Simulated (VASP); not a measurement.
# ZrSe2 in VASP: a series of runs, part 2 of 2

VASP 6.6.1. The steps go on from the part before.

**4. Single point, PBE+D3(BJ)**

This run uses another cell than the first one.

Input file INCAR:

```
ALGO = Normal ; DIPOL = 0.5 0.5 0.500
EDIFF = 1E-6 ; ENCUT = 400
GGA = PE ; GGA_COMPAT = False
IDIPOL = 3 ; ISIF = 2
ISMEAR = 0 ; IVDW = 12
LASPH = True ; LCHARG = False
LDIPOL = True ; LREAL = False
LWAVE = False ; NBANDS = 19
NELM = 120 ; NELMDL = -8
PREC = Accurate ; SIGMA = 0.02
```

Input file KPOINTS:

```
k-points
0
Gamma
  12 12 1
```

Input file POSCAR:

```
ZrSe2
1.0
    3.6290000000      0.0000000000      0.0000000000
   -1.8145000000      3.1428061903      0.0000000000
    0.0000000000      0.0000000000     32.0000000000
Zr Se
1 2
Direct
    0.0000000000      0.0000000000      0.5000000000
    0.3333333333      0.6666666667      0.5519687500
    0.6666666667      0.3333333333      0.4480312500
```

Potentials or basis: VASP PAW PBE potentials, release 64 (Zr_sv, Se).

Run with:

```
$ cat potpaw_PBE.64/Zr_sv/POTCAR potpaw_PBE.64/Se/POTCAR > POTCAR
$ mpirun -np 1 vasp_std > vasp.out
```

OUTCAR:

```text
EDIFF = 1E-6
   ENCUT = 400
   GGA = PE
   ISIF = 2
   ISMEAR = 0
   IVDW = 12
   LASPH = True
   LREAL = False
   NELM = 120
   NELMDL = -8
   PREC = Accurate
 IVDW          = 12

 ion  position               nearest neighbor table
   1  0.000  0.000  0.500-   2 2.67   3 2.67   2 2.67   3 2.67   3 2.67   2 2.67
   2  0.333  0.667  0.552-   1 2.67   1 2.67   1 2.67
   3  0.667  0.333  0.448-   1 2.67   1 2.67   1 2.67

  LATTYP: Found a hexagonal cell.
 ALAT       =     3.6290000000
 C/A-ratio  =     8.8178561587

  Lattice vectors:

 A1 = (   3.6290000000,   0.0000000000,   0.0000000000)
 A2 = (  -1.8145000000,   3.1428061903,   0.0000000000)
 A3 = (   0.0000000000,   0.0000000000,  32.0000000000)

Analysis of symmetry for initial positions (statically):
=====================================================================
 Subroutine PRICEL returns:
 Original cell was already a primitive cell.

 Routine SETGRP: Setting up the symmetry group for a
 hexagonal supercell.

 Subroutine GETGRP returns: Found 12 space group operations
 (whereof 12 operations were pure point group operations)
 out of a pool of 24 trial point group operations.

The static configuration has the point symmetry D_3d.

Analysis of symmetry for dynamics (positions and initial velocities):
=====================================================================
 Subroutine PRICEL returns:
 Original cell was already a primitive cell.

 Routine SETGRP: Setting up the symmetry group for a
 hexagonal supercell.

 Subroutine GETGRP returns: Found 12 space group operations
 (whereof 12 operations were pure point group operations)
 out of a pool of 24 trial point group operations.

The dynamic configuration has the point symmetry D_3d.

 Subroutine INISYM returns: Found 12 space group operations
 (whereof 12 operations are pure point group operations),
 and found     1 'primitive' translations

----------------------------------------------------------------------------------------
[... 114 lines left out ...]
   GGA     = PE    functional components
   LHFCALC =     F    Hartree Fock is set to
   AEXX    =    0.0000 exact exchange contribution
   IVDW    =    12    specifies the selected vdW correction
   LEPSILON=     F    determine dielectric tensor
   LRPA    =     F    only Hartree local field effects (RPA)
 non-spin polarized calculation
 Gauss-broadening in eV      SIGMA  =   0.02
  energy-cutoff  :      400.00
  volume of cell :      364.97
 maximum number of plane-waves:      6677
 NGX is ok and might be reduce to    24
   NGX = 11   NGY = 11   NGZ =105

 number of electron      24.0000001 magnetization

 dipolmoment           0.000000      0.000000     -0.000000 electrons x Angstroem

 Free energy of the ion-electron system (eV)
  ---------------------------------------------------
  ext. energy  EPLUGINS =         0.00000000
  ---------------------------------------------------
  free energy    TOTEN  =       -19.46211961 eV

  energy without entropy =      -19.46190531  energy(sigma->0) =      -19.46201246

 E-fermi :  -3.2188     XC(G=0):  -2.2881

 val. band max:       -3.2248710228   @ k =   0.5000   0.0000   0.0000
 cond. band min:      -3.1575495149   @ k =   0.4167   0.0000   0.0000
 fundamental gap:      0.0673215079
 Fermi energy:        -3.2187801998

 k-point     1 :       0.0000    0.0000    0.0000
  band No.  band energies     occupation
      1     -52.5980      2.00000
      2     -30.6736      2.00000
      3     -30.5269      2.00000
      4     -30.5269      2.00000
      5     -16.5704      2.00000
      6     -15.7208      2.00000
[... 395 lines left out ...]
      6     -15.3273      2.00000
[... 11 lines left out ...]
     18       3.7577      0.00000
     19       4.7170      0.00000

------------------------ aborting loop because EDIFF is reached ----------------------------------------

 vacuum level on the upper side and lower side of the slab       (xc-potential included)        -0.006        -0.006

 Edisp (eV)   -0.86663

 E8    (eV) :    -0.4155

  FORCE on cell =-STRESS in cart. coord.  units (eV):
  Direction    XX          YY          ZZ          XY          YZ          ZX
  --------------------------------------------------------------------------------------
  -------------------------------------------------------------------------------------
  Total       1.84775     1.84775    -0.37954    -0.00000    -0.00000     0.00000
  in kB       8.11147     8.11147    -1.66615    -0.00000    -0.00000     0.00000
  external pressure =        4.85 kB  Pullay stress =        0.00 kB

 VOLUME and BASIS-vectors are now :
 -----------------------------------------------------------------------------
  energy-cutoff  :      400.00
  volume of cell :      364.97
      direct lattice vectors                 reciprocal lattice vectors
     3.629000000  0.000000000  0.000000000     0.275558005  0.159093488  0.000000000
    -1.814500000  3.142806190  0.000000000     0.000000000  0.318186977  0.000000000
     0.000000000  0.000000000 32.000000000     0.000000000  0.000000000  0.031250000

 POSITION                                       TOTAL-FORCE (eV/Angst)
 -----------------------------------------------------------------------------------
      0.00000      0.00000     16.00000        -0.000000      0.000000      0.000000
     -0.00000      2.09520     17.66300        -0.000000      0.000000     -0.100507
      1.81450      1.04760     14.33700         0.000000     -0.000000      0.100507
 -----------------------------------------------------------------------------------
    total drift:                                0.000000      0.000000     -0.000000

  FREE ENERGIE OF THE ION-ELECTRON SYSTEM (eV)
  ---------------------------------------------------
  free  energy   TOTEN  =       -20.3287476263 eV

  energy  without entropy=      -20.3285333293  energy(sigma->0) =      -20.32864048

 vacuum level on the upper side and lower side of the slab         2.029         2.029
```

Run time: 3 min. Hardware: 1 thread of Intel Xeon 8481C, shared host; peak memory 0.38 GiB.

Results:

```
Free energy                : -20.3287 eV
Largest force              : 0.101 eV/Å
Band gap on the k mesh     : zero (bands 12 and 13 overlap by 0.12 eV)
Dispersion energy per atom : -0.289 eV
```

Forces in eV/Å, atoms in the order of the input:
```
Zr   0.000  0.000  0.000
Se   0.000  0.000 -0.101
Se   0.000  0.000  0.101
```

**5. Summary**

```csv
cell,gap on the mesh (eV),largest force (eV/Å)
"a = 3.567, b = 3.567, c = 32.000 Å, angles 90.0, 90.0, 120.0°, 3 atoms, atomic positions A",0.08,1.98
"a = 3.567, b = 3.567, c = 32.000 Å, angles 90.0, 90.0, 120.0°, 3 atoms, atomic positions B",0.18,2.48
"a = 3.629, b = 3.629, c = 32.000 Å, angles 90.0, 90.0, 120.0°, 3 atoms, atomic positions C",none,0.10
```

Alike in all rows: task single point; level PBE+D3(BJ); potentials or basis VASP PAW PBE potentials, release 64 (Zr_sv, Se); no spin polarisation; k mesh 12 × 12 × 1; cutoff (eV) 400; smearing gaussian 0.02 eV.

Caveats: semilocal functionals underestimate gaps, and a narrow one can read as zero (at least some runs).

Total energies depend on the potentials used, so only differences within one code and one set of settings carry meaning.

The gap in the log of VASP goes by the Fermi energy; the results here count the filled bands.